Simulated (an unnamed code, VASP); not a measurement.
# Cu2H3 in VASP and in the unnamed code

INCAR

```
SYSTEM = Cu2H3
ALGO     = Normal         ! electronic algorithm
EDIFF    = 1E-6           ! SCF threshold, eV
ENCUT    = 520            ! plane-wave cutoff, eV
GGA      = PE             ! functional
ISIF     = 2              ! what is computed and relaxed
ISMEAR   = 0              ! smearing method
LASPH    = .True.         ! aspherical terms in the spheres
LCHARG   = .True.         ! write CHGCAR
LELF     = .True.         ! ELF
LREAL    = .False.        ! projectors in reciprocal space
LVHAR    = .True.       
LWAVE    = .False.        ! write WAVECAR
NBANDS   = 20             ! bands
NELM     = 100            ! most SCF steps
PREC     = Accurate       ! precision mode
SIGMA    = 0.1            ! smearing width, eV
```

File KPOINTS:

```
k-points
0
Gamma
  6 4 4
  0 0 0
```

POSCAR

```
Cu2H3
1.0
    3.2918257000      0.0000000000      0.0000000000
    0.0000000000      4.0495665500      0.0000000000
    0.0000000000      0.0000000000      4.8818395300
Cu H
2 3
Direct
    0.5000000000      0.5000000000      0.5000000000
    0.5000000000      0.0000000000      0.5000000000
    0.0000000000      0.0000000000      0.5000000000
    0.5000000000      0.0000000000      0.0000000000
    0.0000000000      0.0000000000      0.0000000000
```

Input for the unnamed code:

```yaml
crystal:
  lattice:
    - [3.2918257, 0.0, 0.0]
    - [0.0, 4.04956655, 0.0]
    - [0.0, 0.0, 4.88183953]
  atoms:
    - { symbol: Cu, position: [0.5, 0.5, 0.5] }
    - { symbol: Cu, position: [0.5, 0.0, 0.5] }
    - { symbol: H, position: [0.0, 0.0, 0.5] }
    - { symbol: H, position: [0.5, 0.0, 0.0] }
    - { symbol: H, position: [0.0, 0.0, 0.0] }
basis:
  ecutwfc: 420
kpoints:
  mp_grid: { grid: [6, 4, 4] }
hamiltonian:
  xc: pbe
scf:
  occupations: { method: gaussian, width: 0.1 }
  lower_state_search: "off"
output:
  forces: true
  stress: true
  eigenvalues: true
```

Change from the starting cell: species swapped into the Zr3Cd2 type (Pmmm, No. 47).

Alike in both runs: task single point; functional PBE; k mesh 6 × 4 × 4; occupations gaussian, width 0.1 eV; no spin polarisation.

|  | VASP | unnamed code |
| --- | --- | --- |
| version | VASP 6.6.1 | unnamed code |
| potentials or method | VASP PAW PBE potentials, release 64 (Cu, H) | scalar-relativistic, plane waves, PAW |
| plane-wave cutoff (eV) | 520 | 420 |
| valence electrons in the cell | 25 | 41 |

The unnamed code gave:

- gap on the k mesh at the Fermi level (eV): none
- pressure (GPa): 5.3
- traceless stress, the component that is largest in VASP (GPa): 30.24

Task: What did VASP give for the same quantities?

Result: gap on the k mesh at the Fermi level (eV): none; pressure (GPa): 5.3; traceless stress, the component that is largest in VASP (GPa): 30.35.

A gap of «none» marks a metal or a gap that the smearing closes. With one functional, cell and mesh, what is left measures potentials, basis and numerics. VASP's potentials hold 25 valence electrons a cell and the unnamed code's 41, so a difference there can come from the potentials and not from the codes.

The k mesh is coarse, so the values compare programs but aren't converged.

Time and hardware:

|  | VASP | unnamed code |
| --- | --- | --- |
| wall time | not given | 2.8 s |
| run on | 1 core | 1 thread |
| processor | virtual AMD Turin | Arm Neoverse V2 |
| launch command | `mpirun -np 1 vasp_std > vasp.out` | `dft run input.yaml --threads 1 --pin off --max-ram 2560MiB --backend cpu --events-out ev --progress --plain --runs-dir out` |

Each run was timed once on a shared host, so it is rough. A run may also have computed things that aren't shown. The unnamed code was a development build.
